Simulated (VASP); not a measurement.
# AlN (F-43m) in VASP: further runs

Aim: see how the results for AlN move with the level of theory and the settings. Levels: LDA, PBEsol. Tasks: G0W0 quasiparticle levels.

Program: VASP 6.6.1. These are calculated values, not measurements. Logs are shortened: lines on timing, memory, paths and dates and some standing lists are left out, and cuts for length are marked.

## (1) The cell of the first run

The structure is cubic, space group F-43m (No. 216). Conventional cell: a = 4.370 Å, b = 4.370 Å, c = 4.370 Å, α = 90.00°, β = 90.00°, γ = 90.00°. Within 2.5 Å of Al (site symmetry -43m) lie 4 N at 1.89 Å. N (site symmetry -43m) has 4 Al at 1.89 Å within 2.5 Å.

## (2) G0W0 quasiparticle levels, LDA

Input file POSCAR:

```
AlN
1.0
    0.0000000000      2.1848764208      2.1848764208
    2.1848764208      0.0000000000      2.1848764208
    2.1848764208      2.1848764208      0.0000000000
Al N
1 1
Direct
    0.0000000000      0.0000000000      0.0000000000
    0.2500000000      0.2500000000      0.2500000000
```

Input file INCAR.step1:

```
SYSTEM = AlN
  ALGO = Normal
  EDIFF = 1E-8
  ENCUT = 500
  ISMEAR = 0
  LASPH = .TRUE.
  LCHARG = .FALSE.
  LREAL = .FALSE.
  LWAVE = .TRUE.
  NELM = 80
  PREC = Accurate
  SIGMA = 0.01
```

Input file INCAR.step2:

```
SYSTEM = AlN
  ALGO = Exact
  EDIFF = 1E-8
  ENCUT = 500
  ISMEAR = 0
  ISTART = 1
  LASPH = .TRUE.
  LCHARG = .FALSE.
  LOPTICS = .TRUE.
  LREAL = .FALSE.
  LWAVE = .TRUE.
  NBANDS = 58
  NELM = 1
  PREC = Accurate
  SIGMA = 0.01
```

Input file INCAR.step3:

```
SYSTEM = AlN
  ALGO = EVGW0
  EDIFF = 1E-8
  ENCUT = 500
  ENCUTGW = 60
  ISMEAR = 0
  ISTART = 1
  LASPH = .TRUE.
  LCHARG = .FALSE.
  LREAL = .FALSE.
  LWAVE = .FALSE.
  NBANDS = 58
  NBANDSGW = 12
  NELMGW = 1
  NOMEGA = 48
  PREC = Accurate
  PRECFOCK = Fast
  SIGMA = 0.01
```

Input file KPOINTS:

```
k-points
0
G
  6 6 6
  0 0 0
```

Potentials or basis: VASP PAW LDA potentials, release 64 (Al_GW, N_GW).

Run with:

```
$ cat potpaw_LDA.64/Al_GW/POTCAR potpaw_LDA.64/N_GW/POTCAR > POTCAR
$ cp INCAR.step1 INCAR
$ mpirun -np 1 vasp_std > vasp.out
$ cp INCAR.step2 INCAR
$ mpirun -np 1 vasp_std > vasp.out
$ cp INCAR.step3 INCAR
$ mpirun -np 1 vasp_std > vasp.out
```

OUTCAR:

```text
SYSTEM = AlN
   EDIFF = 1E-8
   ENCUT = 500
   ENCUTGW = 60
   ISMEAR = 0
   ISTART = 1
   LASPH = .TRUE.
   LREAL = .FALSE.
   NELMGW = 1
   PREC = Accurate
   PRECFOCK = Fast

 ion  position               nearest neighbor table
   1  0.000  0.000  0.000-   2 1.89   2 1.89   2 1.89   2 1.89
   2  0.250  0.250  0.250-   1 1.89   1 1.89   1 1.89   1 1.89

  LATTYP: Found a face centered cubic cell.
 ALAT       =     4.3697528416

  Lattice vectors:

 A1 = (   0.0000000000,   2.1848764208,   2.1848764208)
 A2 = (   2.1848764208,   0.0000000000,   2.1848764208)
 A3 = (   2.1848764208,   2.1848764208,   0.0000000000)

Analysis of symmetry for initial positions (statically):
=====================================================================
 Subroutine PRICEL returns:
 Original cell was already a primitive cell.

 Routine SETGRP: Setting up the symmetry group for a
 face centered cubic supercell.

 Subroutine GETGRP returns: Found 24 space group operations
 (whereof 24 operations were pure point group operations)
 out of a pool of 48 trial point group operations.

The static configuration has the point symmetry T_d .

Analysis of symmetry for dynamics (positions and initial velocities):
=====================================================================
 Subroutine PRICEL returns:
 Original cell was already a primitive cell.

 Routine SETGRP: Setting up the symmetry group for a
 face centered cubic supercell.

 Subroutine GETGRP returns: Found 24 space group operations
 (whereof 24 operations were pure point group operations)
 out of a pool of 48 trial point group operations.

The dynamic configuration has the point symmetry T_d .

 Subroutine INISYM returns: Found 24 space group operations
 (whereof 24 operations are pure point group operations),
 and found     1 'primitive' translations

----------------------------------------------------------------------------------------

[... 81 lines left out ...]
   ENCUT  =  500.0 eV  36.75 Ry    6.06 a.u.   5.63  5.63  5.63*2*pi/ulx,y,z
   NELM   =     60;   NELMIN=  2; NELMDL=  0     # of ELM steps
   EDIFF  = 0.1E-07   stopping-criterion for ELM
   LREAL  =      F    real-space projection
   EDIFFG = 0.1E-06   stopping-criterion for IOM
   NSW    =      0    number of steps for IOM
   IBRION =     -1    ionic relax: 0-MD 1-quasi-New 2-CG
   NFREE  =      0    steps in history (QN), initial steepest desc. (CG)
   ISIF   =      0    stress and relaxation
   ISYM   =      3    0-nonsym 1-usesym 2-fastsym
   POTIM  = 0.5000    time-step for ionic-motion
   TEBEG  =    0.0;   TEEND  =   0.0 temperature during run
   PSTRESS=    0.0 pullay stress
   NELECT =       8.0000    total number of electrons
   NUPDOWN=      -1.0000    fix difference up-down
   EMIN   =  10.00;   EMAX   =-10.00  energy-range for DOS
   EFERMI =   0.00;   METHOD = LEGACY
   ISMEAR =     0;   SIGMA  =   0.01  broadening in eV -4-tet -1-fermi 0-gaus
   EFERMI_NEDOS =   21; number of points for ismear=-14 and -15
   IALGO  =     38    algorithm
   IMIX   =      4    mixing-type and parameters
     AMIX     =   0.40;   BMIX     =  1.00
     AMIX_MAG =   1.60;   BMIX_MAG =  1.00
  volume/ion in A,a.u.               =      10.43        70.38
  Fermi-wavevector in a.u.,A,eV,Ry     =   1.189418  2.247675 19.248378  1.414716
  Thomas-Fermi vector in A             =   2.325526
   LORBIT       =      0    0 simple, 1 ext, 2 COOP (PROOUT), +10 PAW based schemes
   GGA     = CA    functional components
   LHFCALC =     T    Hartree Fock is set to
   PRECFOCK=fast      Normal, Fast or Accurate (Low or Medium for compatibility)
   ENCUT4O =  -1.0   cutoff for four orbital integrals eV
   NKREDX  =     1    reduce k-point grid by
   NKREDY  =     1    reduce k-point grid by
   NKREDZ  =     1    reduce k-point grid by
   AEXX    =    1.0000 exact exchange contribution
   HFSCREEN=    0.0000 screening length (either q_TF or 0.3 A-1)
   HFSCREENC=   0.0000 screening length for correlation (either q_TF or 0.3 A-1)
   ENCUTFOCK=  -1.0 apply spherical cutoff to Coloumb kernel
   IVDW    =     0    specifies the selected vdW correction
   LEPSILON=     F    determine dielectric tensor
   LRPA    =     F    only Hartree local field effects (RPA)
   LRPAFORCE           =     F    calculate RPA forces
   ENCUTGW             =  60.0    cutoff for response function in eV
   ENCUTGWSOFT         =  48.0    soft cutoff for Coulomb kernel in GW response function in eV
   ENCUTLF             =  -1.0    cutoff for local field effects
   NELMGW              =     1    number of iterations in solving QP/BSE equation
   NELMHF              =     1    number of iterations in the inner HF iteration
   NKREDLFX            =     1    NKREDLFY  =   1   NKREDLFZ  =   1
 non-spin polarized calculation
 Gauss-broadening in eV      SIGMA  =   0.01
  energy-cutoff  :      500.00
  volume of cell :       20.86
 maximum number of plane-waves:       544
 NGX is ok and might be reduce to    24
  NGX = 14; NGY = 14; NGZ = 14
   NGX = 11   NGY = 11   NGZ = 11
 maximum number of plane-waves:        26
 NGX is ok and might be reduce to    10

 QP shifts <psi_nk| G(iteration)W_0 |psi_nk>: iteration 1
 for sc-GW calculations column KS-energies equals QP-energies in previous step
 and V_xc(KS)=  KS-energies - (<T + V_ion + V_H > + <T+V_H+V_ion>^1  + <V_x>^1)

 k-point   1 :       0.0000    0.0000    0.0000
  band No.  KS-energies  QP-energies   sigma(KS)   V_xc(KS)     V^pw_x(r,r')   Z            occupation Imag(sigma)

      1      -9.9939     -11.2632     -16.4187     -14.6763     -24.5625       0.7285       2.0000       1.2333
      2       4.8268       4.5370     -17.2594     -16.8890     -20.7078       0.7825       2.0000       0.0957
      3       4.8268       4.5370     -17.2594     -16.8890     -20.7078       0.7825       2.0000       0.0957
      4       4.8268       4.5370     -17.2594     -16.8890     -20.7078       0.7825       2.0000       0.0957
      5       9.0474       9.9089     -11.7188     -12.7799      -7.9522       0.8119       0.0000      -0.0683
      6      17.1399      18.5884      -8.9592     -10.7686      -4.0554       0.8006       0.0000      -0.1289
      7      17.1399      18.5884      -8.9592     -10.7686      -4.0554       0.8006       0.0000      -0.1289
      8      17.1399      18.5884      -8.9592     -10.7686      -4.0554       0.8006       0.0000      -0.1289
      9      22.3357      23.8000      -9.0212     -10.8669      -3.6719       0.7934       0.0000      -0.2943
     10      22.3357      23.8000      -9.0212     -10.8669      -3.6719       0.7934       0.0000      -0.2943
     11      23.7179      24.6997      -8.8969     -10.1439      -2.6178       0.7874       0.0000      -0.7494
     12      23.7179      24.6997      -8.8969     -10.1439      -2.6178       0.7874       0.0000      -0.7494
[... 228 lines left out ...]
      1      -7.1738      -8.3525     -18.2897     -16.6436     -26.0665       0.7161       2.0000       0.7733
      2       0.4650      -0.2966     -14.8855     -13.8596     -19.0119       0.7424       2.0000       0.1745
      3       2.0110       1.3363     -15.5189     -14.6332     -19.2935       0.7617       2.0000       0.1294
      4       2.2896       1.6419     -15.0694     -14.2255     -18.5451       0.7676       2.0000       0.1169
      5       9.9871      11.0250     -10.2097     -11.4936      -6.4584       0.8084       0.0000      -0.0730
      6      14.9404      16.3506      -9.9009     -11.6496      -5.4337       0.8064       0.0000      -0.0970
      7      17.6265      18.9576      -9.7797     -11.4771      -4.3068       0.7842       0.0000      -0.2429
      8      17.6360      19.5257     -12.1569     -14.6166      -6.8906       0.7682       0.0000      -0.1968
      9      21.1133      22.6701     -10.1971     -12.2661      -4.0259       0.7524       0.0000      -0.3941
     10      24.7760      26.1531      -9.0972     -10.8677      -2.9623       0.7778       0.0000      -0.5376
     11      29.1616      31.0398     -10.6459     -13.0453      -4.0207       0.7828       0.0000      -0.9768
     12      30.3047      32.1465     -10.3700     -12.6787      -4.0987       0.7978       0.0000      -0.9713
```

OUTCAR.step2:

```text
SYSTEM = AlN
   EDIFF = 1E-8
   ENCUT = 500
   ISMEAR = 0
[... 849 lines left out ...]
  --------------------------------------------------------------------------------------------------------------
     0.00000     4.90179     4.90179     4.90179     0.00000     0.00000    -0.00000
     1.37151     5.02433     5.02433     5.02433     0.00000     0.00000    -0.00000
     2.74301     5.48434     5.48434     5.48434     0.00000     0.00000    -0.00000
     4.11452     7.38911     7.38911     7.38911     0.00000     0.00000    -0.00000
     5.48603     9.33049     9.33049     9.33049     0.00000     0.00000    -0.00000
     6.85754     8.90063     8.90063     8.90063    -0.00000    -0.00000     0.00000
[... 92 lines left out ...]
   134.40769     0.97047     0.97047     0.97047    -0.00000    -0.00000     0.00000
   135.77920     0.97112     0.97112     0.97112    -0.00000    -0.00000     0.00000
```

Run time: 3.7 min. Hardware: 1 thread of Intel Xeon 8259CL, shared host; peak memory 0.29 GiB.

What came out:

* Band gap on the k mesh, mean-field level: 3.22 eV, indirect (least direct gap 4.22 eV)
* Quasiparticle gap: 4.29 eV
* Least direct quasiparticle gap: 5.37 eV

Caveat: bands, screening cutoff and mesh are small and nothing is extrapolated, so the quasiparticle values aren't converged.

## (3) G0W0 quasiparticle levels, PBEsol

POSCAR is that of step 2.

Input file INCAR.step1:

```
SYSTEM = AlN
PREC     = Accurate       ! precision mode
ENCUT    = 500            ! plane-wave cutoff, eV
EDIFF    = 1E-8           ! SCF threshold, eV
ISMEAR   = 0              ! smearing method
SIGMA    = 0.01           ! smearing width, eV
LREAL    = .False.        ! projectors in reciprocal space
LASPH    = .True.         ! aspherical terms in the spheres
NELM     = 100            ! most SCF steps
ALGO     = Normal         ! electronic algorithm
LWAVE    = .True.         ! write WAVECAR
LCHARG   = .False.        ! write CHGCAR
GGA      = PS             ! functional
```

Input file INCAR.step2:

```
SYSTEM = AlN
PREC     = Accurate       ! precision mode
ENCUT    = 500            ! plane-wave cutoff, eV
EDIFF    = 1E-8           ! SCF threshold, eV
ISMEAR   = 0              ! smearing method
SIGMA    = 0.01           ! smearing width, eV
LREAL    = .False.        ! projectors in reciprocal space
LASPH    = .True.         ! aspherical terms in the spheres
NELM     = 1              ! most SCF steps
ALGO     = Exact          ! electronic algorithm
LWAVE    = .True.         ! write WAVECAR
LCHARG   = .False.        ! write CHGCAR
GGA      = PS             ! functional
NBANDS   = 34             ! bands
LOPTICS  = .True.         ! frequency-dependent dielectric function
ISTART   = 1
```

Input file INCAR.step3:

```
SYSTEM = AlN
PREC     = Accurate       ! precision mode
ENCUT    = 500            ! plane-wave cutoff, eV
EDIFF    = 1E-8           ! SCF threshold, eV
ISMEAR   = 0              ! smearing method
SIGMA    = 0.01           ! smearing width, eV
LREAL    = .False.        ! projectors in reciprocal space
LASPH    = .True.         ! aspherical terms in the spheres
ALGO     = EVGW0          ! electronic algorithm
LWAVE    = .False.        ! write WAVECAR
LCHARG   = .False.        ! write CHGCAR
GGA      = PS             ! functional
NELMGW   = 1            
NBANDS   = 34             ! bands
ENCUTGW  = 100.0          ! cutoff of the response function
NOMEGA   = 48             ! frequency points
PRECFOCK = Fast         
ISTART   = 1            
NBANDSGW = 12
```

Input file KPOINTS:

```
regular mesh
0
Gamma
  6 6 6
  0 0 0
```

Potentials or basis: VASP PAW PBE potentials, release 64 (Al_GW, N_GW).

Run with:

```
$ cat potpaw_PBE.64/Al_GW/POTCAR potpaw_PBE.64/N_GW/POTCAR > POTCAR
$ cp INCAR.step1 INCAR
$ mpirun -np 1 vasp_std > vasp.out
$ cp INCAR.step2 INCAR
$ mpirun -np 1 vasp_std > vasp.out
$ cp INCAR.step3 INCAR
$ mpirun -np 1 vasp_std > vasp.out
```

OUTCAR:

```text
SYSTEM = AlN
   PREC = Accurate
   ENCUT = 500
   EDIFF = 1E-8
   ISMEAR = 0
   LREAL = .False.
   LASPH = .True.
   GGA = PS
   NELMGW = 1
   ENCUTGW = 100.0
   PRECFOCK = Fast
   ISTART = 1

 ion  position               nearest neighbor table
   1  0.000  0.000  0.000-   2 1.89   2 1.89   2 1.89   2 1.89
   2  0.250  0.250  0.250-   1 1.89   1 1.89   1 1.89   1 1.89
[... 192 lines left out ...]
      2       4.8473       4.3336     -17.3329     -16.6736     -20.7003       0.7792       2.0000       0.0758
      3       4.8473       4.3336     -17.3329     -16.6736     -20.7003       0.7792       2.0000       0.0758
      4       4.8473       4.3336     -17.3329     -16.6736     -20.7003       0.7792       2.0000       0.0758
      5       8.9627       9.9564     -11.4006     -12.6293      -7.9186       0.8088       0.0000      -0.0710
      6      17.2904      18.6262      -8.7867     -10.4559      -4.0598       0.8002       0.0000      -0.1343
      7      17.2904      18.6262      -8.7867     -10.4559      -4.0598       0.8002       0.0000      -0.1343
      8      17.2904      18.6262      -8.7867     -10.4559      -4.0598       0.8002       0.0000      -0.1343
      9      22.4259      23.8496      -8.8317     -10.6199      -3.6949       0.7962       0.0000      -0.2988
     10      22.4259      23.8496      -8.8317     -10.6199      -3.6949       0.7962       0.0000      -0.2988
     11      23.7668      24.6792      -8.7341      -9.8934      -2.6031       0.7871       0.0000      -0.8061
     12      23.7668      24.6792      -8.7341      -9.8934      -2.6031       0.7871       0.0000      -0.8061
[... 228 lines left out ...]
      1      -7.3421      -8.4715     -18.2467     -16.6857     -26.1557       0.7235       2.0000       0.9184
      2       0.4922      -0.4287     -14.9073     -13.6652     -19.0147       0.7414       2.0000       0.1590
      3       2.0329       1.1909     -15.5465     -14.4385     -19.2977       0.7599       2.0000       0.1123
      4       2.3034       1.4954     -15.0763     -14.0218     -18.5328       0.7662       2.0000       0.1009
      5       9.9866      10.9705     -10.0899     -11.3068      -6.4729       0.8086       0.0000      -0.0777
      6      15.0280      16.3479      -9.7298     -11.3678      -5.4136       0.8058       0.0000      -0.1027
      7      17.7133      18.9549      -9.6106     -11.1946      -4.2998       0.7838       0.0000      -0.2551
      8      17.7771      19.4797     -12.0470     -14.2797      -6.8605       0.7626       0.0000      -0.2126
      9      21.2887      22.6488     -10.0813     -11.8964      -4.0166       0.7493       0.0000      -0.4182
     10      24.9069      26.1939      -8.9183     -10.5702      -2.9689       0.7791       0.0000      -0.5660
     11      29.3057      31.0885     -10.4007     -12.6672      -4.0114       0.7866       0.0000      -1.0122
     12      30.4061      32.3088     -10.0984     -12.4805      -4.1289       0.7988       0.0000      -0.9585
```

OUTCAR.step1:

```text
SYSTEM = AlN
   PREC = Accurate
   ENCUT = 500
   EDIFF = 1E-8
   ISMEAR = 0
   LREAL = .False.
   LASPH = .True.
[... 386 lines left out ...]
      0.00000      0.00000      0.00000        -0.000000      0.000000      0.000000
      1.09244      1.09244      1.09244         0.000000     -0.000000     -0.000000
 -----------------------------------------------------------------------------------
    total drift:                               -0.000000     -0.000000     -0.000000

  FREE ENERGIE OF THE ION-ELECTRON SYSTEM (eV)
  ---------------------------------------------------
  free  energy   TOTEN  =       -15.6395673042 eV

  energy  without entropy=      -15.6395673042  energy(sigma->0) =      -15.63956730
```

Wall time 80 s (1 thread of Intel Xeon 6975P-C, shared host); peak memory 0.24 GiB.

Results:

```yaml
Band_gap_on_the_k_mesh_mean-field_level: 3.19 eV, indirect (least direct gap 4.12 eV)
Quasiparticle_gap: 4.48 eV
Least_direct_quasiparticle_gap: 5.62 eV
```

Caveat: bands, screening cutoff and mesh are small and nothing is extrapolated, so the quasiparticle values aren't converged. A k mesh can miss the band edges.
